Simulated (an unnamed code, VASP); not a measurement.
Two plane-wave programs on Cu8O

INCAR

```
SYSTEM = Cu8O
PREC = Accurate
ENCUT = 520
EDIFF = 1E-6
ISMEAR = 0
SIGMA = 0.1
LREAL = .False.
LASPH = .True.
NELM = 80
ALGO = Normal
ISIF = 2
LWAVE = .False.
LCHARG = .False.
GGA = PS
NBANDS = 57
```

Contents of KPOINTS:

```
Automatic mesh
0
Gamma
  8 8 8
  0 0 0
```

The input POSCAR:

```
Cu8O
1.0
    3.0877840000     -3.1595900000      0.0000000000
    3.0877840000      3.1595900000      0.0000000000
    0.0000000000      0.0000000000      5.4365760000
Cu O
8 1
Direct
    0.7879100000      0.7879100000      0.5000000000
    0.2120900000      0.2120900000      0.5000000000
    0.8118010000      0.8118010000      0.0000000000
    0.1881990000      0.1881990000      0.0000000000
    0.2758380000      0.7241620000      0.2728370000
    0.2758380000      0.7241620000      0.7271630000
    0.7241620000      0.2758380000      0.7271630000
    0.7241620000      0.2758380000      0.2728370000
    0.5000000000      0.5000000000      0.0000000000
```

Input for the unnamed code:

```yaml
crystal:
  lattice:
    - [3.087784, -3.15959, 0.0]
    - [3.087784, 3.15959, 0.0]
    - [0.0, 0.0, 5.436576]
  atoms:
    - { symbol: Cu, position: [0.78791, 0.78791, 0.5] }
    - { symbol: Cu, position: [0.21209, 0.21209, 0.5] }
    - { symbol: Cu, position: [0.811801, 0.811801, 0.0] }
    - { symbol: Cu, position: [0.188199, 0.188199, 0.0] }
    - { symbol: Cu, position: [0.275838, 0.724162, 0.272837] }
    - { symbol: Cu, position: [0.275838, 0.724162, 0.727163] }
    - { symbol: Cu, position: [0.724162, 0.275838, 0.727163] }
    - { symbol: Cu, position: [0.724162, 0.275838, 0.272837] }
    - { symbol: O, position: [0.5, 0.5, 0.0] }
basis:
  ecutwfc: 420
kpoints:
  mp_grid: { grid: [8, 8, 8] }
hamiltonian:
  xc: pbesol
scf:
  occupations: { method: gaussian, width: 0.1 }
output:
  forces: true
  stress: true
  eigenvalues: true
```

Alike in both runs: task single point; functional PBEsol; k mesh 8 × 8 × 8; occupations gaussian, width 0.1 eV; no spin polarisation.

|  | VASP | unnamed code |
| --- | --- | --- |
| version | VASP 6.6.1 | unnamed code |
| potentials or method | VASP PAW PBE potentials, release 64 (Cu, O), cutoff 520 eV | scalar-relativistic, plane waves, PAW |
| valence electrons in the cell | 94 | 158 |

```csv
,VASP,unnamed code,unnamed code less VASP
gap on the k mesh at the Fermi level (eV),none,none,-
pressure (GPa),-5.2,-5.8,-0.64
"traceless stress, the component that is largest in VASP (GPa)",-0.37,-0.31,+0.064
rms of the force components (eV/Å),0.029,0.029,-0.0002
```

VASP's potentials were made for PBE, not for PBEsol. Atom by atom the forces differ by 0.010 eV/Å (rms over components). A gap of «none» marks a metal or a gap that the smearing closes. With one functional, cell and mesh, what is left measures potentials, basis and numerics. VASP's potentials hold 94 valence electrons a cell and the unnamed code's 158, so a difference there can come from the potentials and not from the codes.

How long it took:

- unnamed code: 58 s of wall time on 2 threads of an Intel Xeon at 2.5 GHz (Skylake/Cascade Lake), started by `dft run input.yaml --threads 2 --pin off --max-ram 5120MiB --backend cpu --events-out ev --progress --plain --runs-dir out`.

Each time is that of a single run on a host shared with other jobs, which can slow it. A time includes anything else that the run computed. The unnamed code was a development build. These times show the scale of the cost.
